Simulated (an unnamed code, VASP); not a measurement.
# One calculation of Al2Ru, two programs

```xyz
6
Lattice="0.0000 3.9876 4.3851 2.3506 0.0000 4.3851 2.3506 4.0124 0.0272" Properties=species:S:1:pos:R:3 pbc="T T T"
Al    1.1738    0.6368    2.1958
Al    1.1777    3.3749    2.2052
Al    2.3521    1.3632    4.3886
Al    2.3482    6.6252    4.4064
Ru    3.5260    6.0009    6.5974
Ru    2.3505    3.9991    4.3993
```

Change from the starting cell: shear of c along a, cell held, atoms relaxed: +1.0 %.

Alike in both runs: functional PBEsol; k mesh 10 × 10 × 10; occupations gaussian, width 0.01 eV; no spin polarisation.

The unnamed code relaxed the structure, and its values are those at the end. VASP's run is a single point on that final structure, the one shown.

|  | VASP | unnamed code |
| --- | --- | --- |
| version | VASP 6.6.1 | unnamed code |
| potentials or method | VASP PAW PBE potentials, release 64 (Al, Ru_pv), cutoff 520 eV | scalar-relativistic, plane waves, PAW |
| valence electrons in the cell | 40 | 44 |

|  | VASP | unnamed code | unnamed code less VASP |
| --- | --- | --- | --- |
| gap on the k mesh at the Fermi level (eV) | 0.10 | 0.10 | 0.000 |
| least direct gap on the mesh (eV) | 1.21 | 1.22 | +0.001 |
| pressure (GPa) | 0.2 | 0.1 | -0.11 |

VASP's potentials were made for PBE, not for PBEsol. The functional is the same, so the differences come from potentials, cutoffs and numerics. VASP's potentials hold 40 valence electrons a cell and the unnamed code's 44, so a difference there can come from the potentials and not from the codes. The unnamed code's warnings: stress scf threshold loose.

Run times:

- unnamed code: 239 s of wall time on 1 thread of an Intel Xeon Platinum 8488C (Sapphire Rapids), started by `dft run input.yaml --threads 1 --pin off --max-ram 2560MiB --backend cpu --events-out ev --progress --plain --runs-dir out`.

Each time is that of a single run on a host shared with other jobs, which can slow it. The unnamed code's time covers its whole relaxation, of 4 steps. The unnamed code was a development build. These times show the scale of the cost.
